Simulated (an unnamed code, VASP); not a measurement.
**TaC: VASP beside the unnamed code**

Contents of INCAR:

```
  ALGO = Normal
  EDIFF = 1E-6
  ENCUT = 600
  GGA = CA
  GGA_COMPAT = False
  ISIF = 2
  ISMEAR = -1
  LASPH = True
  LCHARG = True
  LELF = True
  LREAL = False
  LVHAR = True
  LWAVE = False
  NBANDS = 14
  NELM = 120
  PREC = Accurate
  SIGMA = 0.05
```

Contents of KPOINTS:

```
k-points
0
Gamma
  10 10 10
```

Contents of POSCAR:

```
TaC
1.0
    0.0000000000      2.2080800874      2.2080800874
    2.2080800874      0.0000000000      2.2080800874
    2.2080800874      2.2080800874      0.0000000000
Ta C
1 1
Direct
    0.0000000000      0.0000000000      0.0000000000
    0.5000000000      0.5000000000      0.5000000000
```

Contents of input.yaml:

```yaml
crystal:
  lattice:
    - [0.0, 2.2080800874, 2.2080800874]
    - [2.2080800874, 0.0, 2.2080800874]
    - [2.2080800874, 2.2080800874, 0.0]
  atoms:
    - { symbol: Ta, position: [0.0, 0.0, 0.0] }
    - { symbol: C, position: [0.5, 0.5, 0.5] }
kpoints:
  mp_grid: { grid: [10, 10, 10] }
scf:
  occupations: { method: fermi_dirac, width: 0.05 }
hamiltonian:
  xc: lda
  pseudopotentials: { kind: all_electron, lapw: { basis_error: 0.001 } }
output:
  forces: true
  stress: true
  eigenvalues: true
```

Change from the starting cell: volume scaled by 0.98.

Alike in both runs: task single point; functional LDA; k mesh 10 × 10 × 10; occupations fermi-dirac, width 0.05 eV; no spin polarisation.

|  | VASP | unnamed code |
| --- | --- | --- |
| version | VASP 6.6.1 | unnamed code |
| potentials or method | VASP PAW LDA potentials, release 64 (Ta_pv, C), cutoff 600 eV | all-electron LAPW, scalar-relativistic |

```csv
,VASP,unnamed code,unnamed code less VASP
gap on the k mesh at the Fermi level (eV),none,none,-
pressure (GPa),1.1,-0.9,-2.00
```

LDA's correlation is that of Perdew and Zunger in VASP and of Perdew and Wang (1992) in the unnamed code. A gap of «none» marks a metal or a gap that the smearing closes. The unnamed code ran all-electron here, and VASP with PAW potentials.

Neither program's run includes spin-orbit coupling.

Run times:

- unnamed code: 6.2 s of wall time on 1 thread of an Intel Xeon 6975P-C (Granite Rapids), started by `dft run input.yaml --threads 1 --pin off --max-ram 3072MiB --backend cpu --events-out ev --progress --plain --runs-dir out`.

Each time is that of a single run on a shared host, so it is rough. A time includes anything else that the run computed. The unnamed code was a development build.
